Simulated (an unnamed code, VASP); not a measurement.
# Two plane-wave programs on H

Contents of INCAR:

```
ALGO = Normal ; EDIFF = 1E-6
EDIFFG = -0.005 ; ENCUT = 600
GGA = PE ; IBRION = 2
ISIF = 3 ; ISMEAR = -1
LASPH = True ; LCHARG = False
LREAL = False ; LWAVE = False
NELM = 100 ; NSW = 100
PREC = Accurate ; SIGMA = 0.05
```

KPOINTS

```
k-points
0
Gamma
  14 14 14
```

File POSCAR:

```
H
1.0
    0.0000000000      2.2322827293      2.2322827293
    2.2322827293      0.0000000000      2.2322827293
    2.2322827293      2.2322827293      0.0000000000
H
2
Direct
    0.0000000000      0.0000000000      0.0000000000
    0.2500000000      0.2500000000      0.2500000000
```

Input for the unnamed code:

```yaml
crystal:
  lattice:
    - [0.0, 2.2322827293, 2.2322827293]
    - [2.2322827293, 0.0, 2.2322827293]
    - [2.2322827293, 2.2322827293, 0.0]
  atoms:
    - { symbol: H, position: [0.0, 0.0, 0.0] }
    - { symbol: H, position: [0.25, 0.25, 0.25] }
kpoints:
  mp_grid: { grid: [14, 14, 14] }
scf:
  occupations: { method: fermi_dirac, width: 0.05 }
hamiltonian:
  xc: pbe
  pseudopotentials: { kind: paw, paw: { folder: soft_1 } }
output:
  forces: true
  stress: true
relax:
  f_tol: 0.005
  max_steps: 80
  cell: {}
```

Alike in both runs: task relaxation of cell and atoms; functional PBE; k mesh 14 × 14 × 14; occupations fermi-dirac, width 0.05 eV; no spin polarisation.

```csv
,VASP,unnamed code
version,VASP 6.6.1,unnamed code
potentials or method,"VASP PAW PBE potentials, release 64 (H)","PAW with the unnamed code's earlier generated frozen-core files (soft_1), scalar-relativistic"
plane-wave cutoff (eV),600,420
valence electrons in the cell,2,2
```

|  | VASP | unnamed code | unnamed code less VASP |
| --- | --- | --- | --- |
| relaxed volume (Å³/atom) | 3.42 | 3.41 | -0.004 |
| relaxed cell length with the largest relative difference (Å) | 2.130 | 2.129 | -0.0009 |

Noted on VASP's run: the volume moved by over 15 %.

Run times:

- unnamed code: 6.4 s of wall time on 1 thread of an Arm Neoverse V2, started by `dft run input.yaml --threads 1 --pin off --max-ram 2048MiB --backend cpu --events-out ev --progress --plain --runs-dir out`.

Each time is that of a single run on a host shared with other jobs, which can slow it. The unnamed code's time covers its whole relaxation, of 12 steps. The unnamed code was a development build.
